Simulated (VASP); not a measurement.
# Nd2Y2Cl (Cmmm) in VASP: single point with PBE

Aim: the single point of Nd2Y2Cl with PBE.

All numbers are computed with VASP 6.6.1; they aren't measurements. Logs are shortened: lines on timing, memory, paths and dates and some standing lists are left out, and cuts for length are marked.

**1. The cell of the first run**

The structure is orthorhombic, space group Cmmm (No. 65). Conventional cell: a = 6.097 Å, b = 11.867 Å, c = 5.812 Å, α = 90.00°, β = 90.00°, γ = 90.00°. Within 3.8 Å of Nd (site symmetry mmm) lie 2 Nd at 2.91 Å and 2 Cl at 3.05 Å and 2 Y at 3.37 Å. Within 3.8 Å of Nd (site symmetry mmm) lie 2 Nd at 2.91 Å. Y (site symmetry m2m) has 1 Cl at 2.56 Å and 2 Y at 3.15 Å and 1 Nd at 3.37 Å within 3.4 Å. Cl (site symmetry mmm) has 2 Y at 2.56 Å and 2 Nd at 3.05 Å within 3.4 Å.

The cell was generated, and may not be a known phase.

**2. Single point, PBE**

INCAR reads:

```
SYSTEM = Nd2Y2Cl
  PREC = Accurate
  ENCUT = 500
  EDIFF = 1E-6
  ISMEAR = 0
  SIGMA = 0.2
  LREAL = .FALSE.
  LASPH = .TRUE.
  NELM = 200
  ALGO = Normal
  ISIF = 2
  LWAVE = .FALSE.
  LCHARG = .TRUE.
  GGA = PE
  LELF = .TRUE.
  LVHAR = .TRUE.
  NBANDS = 34
  GGA_COMPAT = .FALSE.
  LMAXMIX = 6
```

KPOINTS reads:

```
Automatic mesh
0
G
  4 4 3
  0 0 0
```

POSCAR reads:

```
Nd2Y2Cl
1.0
    3.0485408441     -5.9336269105      0.0000000000
    3.0485408441      5.9336269105      0.0000000000
    0.0000000000      0.0000000000      5.8124801244
Nd Y Cl
2 2 1
Direct
    0.5000000000      0.5000000000      0.5000000000
    0.5000000000      0.5000000000      0.0000000000
    0.2158938716      0.7841061284      0.5000000000
    0.7841061284      0.2158938716      0.5000000000
    0.0000000000      0.0000000000      0.5000000000
```

Potentials or basis: VASP PAW PBE potentials, release 64 (Nd_3, Y_sv, Cl), 4f in core.

On the command line:

```console
$ cat potpaw_PBE.64/Nd_3/POTCAR potpaw_PBE.64/Y_sv/POTCAR potpaw_PBE.64/Cl/POTCAR > POTCAR
$ mpirun -np 1 vasp_std > vasp.out
```

OUTCAR:

```text
SYSTEM = Nd2Y2Cl
   PREC = Accurate
   ENCUT = 500
   EDIFF = 1E-6
   ISMEAR = 0
   LREAL = .FALSE.
   LASPH = .TRUE.
   NELM = 200
   ISIF = 2
   GGA = PE

 ion  position               nearest neighbor table
   1  0.500  0.500  0.500-   2 2.91   2 2.91   5 3.05   5 3.05   4 3.37   3 3.37   3 3.98   3 3.98
                             4 3.98   4 3.98
   2  0.500  0.500  0.000-   1 2.91   1 2.91
   3  0.216  0.784  0.500-   5 2.56   4 3.15   4 3.15   1 3.37   1 3.98   1 3.98
   4  0.784  0.216  0.500-   5 2.56   3 3.15   3 3.15   1 3.37   1 3.98   1 3.98
   5  0.000  0.000  0.500-   3 2.56   4 2.56   1 3.05   1 3.05

  LATTYP: Found a base centered orthorhombic cell.
 ALAT       =     6.0970816882
 B/A-ratio  =     1.9463826184
 C/A-ratio  =     0.9533216745

  Lattice vectors:

 A1 = (   3.0485408441,  -5.9336269105,   0.0000000000)
 A2 = (   3.0485408441,   5.9336269105,   0.0000000000)
 A3 = (   0.0000000000,   0.0000000000,   5.8124801244)

Analysis of symmetry for initial positions (statically):
=====================================================================
 Subroutine PRICEL returns:
 Original cell was already a primitive cell.

 Routine SETGRP: Setting up the symmetry group for a
 base centered orthorhombic supercell.

 Subroutine GETGRP returns: Found  8 space group operations
 (whereof  8 operations were pure point group operations)
 out of a pool of  8 trial point group operations.

The static configuration has the point symmetry D_2h.

Analysis of symmetry for dynamics (positions and initial velocities):
=====================================================================
 Subroutine PRICEL returns:
 Original cell was already a primitive cell.

 Routine SETGRP: Setting up the symmetry group for a
 base centered orthorhombic supercell.

 Subroutine GETGRP returns: Found  8 space group operations
 (whereof  8 operations were pure point group operations)
 out of a pool of  8 trial point group operations.

The dynamic configuration has the point symmetry D_2h.

 Subroutine INISYM returns: Found  8 space group operations
 (whereof  8 operations are pure point group operations),
 and found     1 'primitive' translations

----------------------------------------------------------------------------------------

                                     Primitive cell

  volume of cell :     210.2828
[... 83 lines left out ...]
   NELM   =    200;   NELMIN=  2; NELMDL= -5     # of ELM steps
   EDIFF  = 0.1E-05   stopping-criterion for ELM
   LREAL  =      F    real-space projection
   EDIFFG = 0.1E-04   stopping-criterion for IOM
   NSW    =      0    number of steps for IOM
   IBRION =     -1    ionic relax: 0-MD 1-quasi-New 2-CG
   NFREE  =      0    steps in history (QN), initial steepest desc. (CG)
   ISIF   =      2    stress and relaxation
   ISYM   =      2    0-nonsym 1-usesym 2-fastsym
   POTIM  = 0.5000    time-step for ionic-motion
   TEBEG  =    0.0;   TEEND  =   0.0 temperature during run
   PSTRESS=    0.0 pullay stress
   NELECT =      51.0000    total number of electrons
   NUPDOWN=      -1.0000    fix difference up-down
   EMIN   =  10.00;   EMAX   =-10.00  energy-range for DOS
   EFERMI =   0.00;   METHOD = LEGACY
   ISMEAR =     0;   SIGMA  =   0.20  broadening in eV -4-tet -1-fermi 0-gaus
   EFERMI_NEDOS =   21; number of points for ismear=-14 and -15
   IALGO  =     38    algorithm
   IMIX   =      4    mixing-type and parameters
     AMIX     =   0.40;   BMIX     =  1.00
     AMIX_MAG =   1.60;   BMIX_MAG =  1.00
  volume/ion in A,a.u.               =      42.06       283.81
  Fermi-wavevector in a.u.,A,eV,Ry     =   1.020932  1.929282 14.181392  1.042303
  Thomas-Fermi vector in A             =   2.154529
   LORBIT       =      0    0 simple, 1 ext, 2 COOP (PROOUT), +10 PAW based schemes
   GGA     = PE    functional components
   LHFCALC =     F    Hartree Fock is set to
   AEXX    =    0.0000 exact exchange contribution
   IVDW    =     0    specifies the selected vdW correction
   LEPSILON=     F    determine dielectric tensor
   LRPA    =     F    only Hartree local field effects (RPA)
 non-spin polarized calculation
 Gauss-broadening in eV      SIGMA  =   0.20
  energy-cutoff  :      500.00
  volume of cell :      210.28
 maximum number of plane-waves:      5358
 NGX is ok and might be reduce to    50
   NGX = 25   NGY = 25   NGZ = 21

 number of electron      51.0000002 magnetization

 Free energy of the ion-electron system (eV)
  ---------------------------------------------------
  ext. energy  EPLUGINS =         0.00000000
  ---------------------------------------------------
  free energy    TOTEN  =       -22.76131175 eV

  energy without entropy =      -22.61755118  energy(sigma->0) =      -22.68943146

 E-fermi :   1.9202     XC(G=0):  -8.0410

 val. band max:        1.8702898334   @ k =   0.2500   0.2500   0.0000
 cond. band min:       1.9242029843   @ k =   0.5000   0.2500   0.0000
 fundamental gap:      0.0539131509
 Fermi energy:         1.9202176092

 k-point     1 :       0.0000    0.0000    0.0000
  band No.  band energies     occupation
      1     -41.3161      2.00000
      2     -41.2224      2.00000
      3     -36.7865      2.00000
      4     -35.5780      2.00000
      5     -21.5858      2.00000
      6     -21.4083      2.00000
[... 507 lines left out ...]
     33       3.9845      0.00000
     34       4.1379      0.00000

------------------------ aborting loop because EDIFF is reached ----------------------------------------

  FORCE on cell =-STRESS in cart. coord.  units (eV):
  Direction    XX          YY          ZZ          XY          YZ          ZX
  --------------------------------------------------------------------------------------
  -------------------------------------------------------------------------------------
  Total       -0.0759846      0.3466590      0.1540780      0.0000000      0.0000000      0.0000000
  in kB       -0.5789382      2.6412486      1.1739440      0.0000000      0.0000000      0.0000000
  external PRESSURE =       1.0787515 kB  Pullay stress =       0.0000000 kB

 VOLUME and BASIS-vectors are now :
 -----------------------------------------------------------------------------
  energy-cutoff  :      500.00
  volume of cell :      210.28
      direct lattice vectors                 reciprocal lattice vectors
     3.048540844 -5.933626911  0.000000000     0.164012892 -0.084265494  0.000000000
     3.048540844  5.933626911  0.000000000     0.164012892  0.084265494  0.000000000
     0.000000000  0.000000000  5.812480124     0.000000000  0.000000000  0.172043599

 POSITION                                       TOTAL-FORCE (eV/Angst)
 -----------------------------------------------------------------------------------
      3.04854      0.00000      2.90624         0.000000      0.000000      0.000000
      3.04854      0.00000      0.00000        -0.000000     -0.000000      0.000000
      3.04854      3.37156      2.90624        -0.000000     -0.064217      0.000000
      3.04854     -3.37156      2.90624        -0.000000      0.064217      0.000000
      0.00000      0.00000      2.90624        -0.000000     -0.000000      0.000000
 -----------------------------------------------------------------------------------
    total drift:                               -0.000000     -0.000000      0.000000

  FREE ENERGIE OF THE ION-ELECTRON SYSTEM (eV)
  ---------------------------------------------------
  free  energy   TOTEN  =       -22.7613117475 eV

  energy  without entropy=      -22.6175511823  energy(sigma->0) =      -22.68943146
```

OSZICAR:

```text
N       E                     dE             d eps       ncg     rms          rms(c)
DAV:   1     0.386003060945E+03    0.38600E+03   -0.23105E+04   968   0.130E+03
DAV:   2     0.112618969681E+02   -0.37474E+03   -0.36419E+03  1092   0.341E+02
DAV:   3    -0.237791666637E+02   -0.35041E+02   -0.34210E+02  1512   0.726E+01
DAV:   4    -0.268840182057E+02   -0.31049E+01   -0.30692E+01  1544   0.204E+01
DAV:   5    -0.269972399746E+02   -0.11322E+00   -0.11309E+00  1440   0.357E+00    0.272E+01
DAV:   6    -0.240421144692E+02    0.29551E+01   -0.44522E+01  1202   0.176E+01    0.286E+01
DAV:   7    -0.229009605912E+02    0.11412E+01   -0.73828E+00  1262   0.673E+00    0.169E+01
DAV:   8    -0.227704913669E+02    0.13047E+00   -0.13336E+00  1478   0.540E+00    0.459E+00
DAV:   9    -0.227654095863E+02    0.50818E-02   -0.17629E-01  1360   0.175E+00    0.964E-01
DAV:  10    -0.227614101137E+02    0.39995E-02   -0.53809E-02  1336   0.100E+00    0.595E-01
DAV:  11    -0.227612109275E+02    0.19919E-03   -0.56762E-03  1328   0.340E-01    0.885E-02
DAV:  12    -0.227612202681E+02   -0.93406E-05   -0.66340E-04  1440   0.120E-01    0.410E-02
DAV:  13    -0.227612941938E+02   -0.73926E-04   -0.12666E-04  1296   0.528E-02    0.170E-02
DAV:  14    -0.227613063357E+02   -0.12142E-04   -0.18136E-05  1392   0.161E-02    0.111E-02
DAV:  15    -0.227613111796E+02   -0.48439E-05   -0.75974E-06  1008   0.102E-02    0.355E-03
DAV:  16    -0.227613117475E+02   -0.56786E-06   -0.20281E-06   984   0.488E-03
   1 F= -.22761312E+02 E0= -.22689431E+02  d E =-.143761E+00
```

Wall time 3.4 min (1 thread of Intel Xeon 6975P-C (Granite Rapids), shared host); peak memory 0.37 GiB.

What came out:

```yaml
Free_energy: -22.7613 eV
Pressure: 0.1 GPa
Largest_force: 0.064 eV/Å
Band_gap_on_the_k_mesh: zero (an odd number of electrons rules out a gap without spin polarisation)
```

Forces on the atoms (eV/Å):
```
Nd   0.000  0.000  0.000
Nd   0.000  0.000  0.000
Y    0.000 -0.064  0.000
Y    0.000  0.064  0.000
Cl   0.000  0.000  0.000
```

Caveat: the k points lie up to 0.36 Å⁻¹ apart, too coarse for converged energies and pressures of a metal; spin-orbit coupling is left out, which moves the levels of the heavy elements; the 4f electrons are frozen in the core, so they carry no moment and show no levels; the run has no spin polarisation. With open d or f shells a metallic result of PBE can be an artefact of self-interaction; +U or a hybrid may open a gap.

The gap in the log of VASP goes by the Fermi energy; the results here count the filled bands.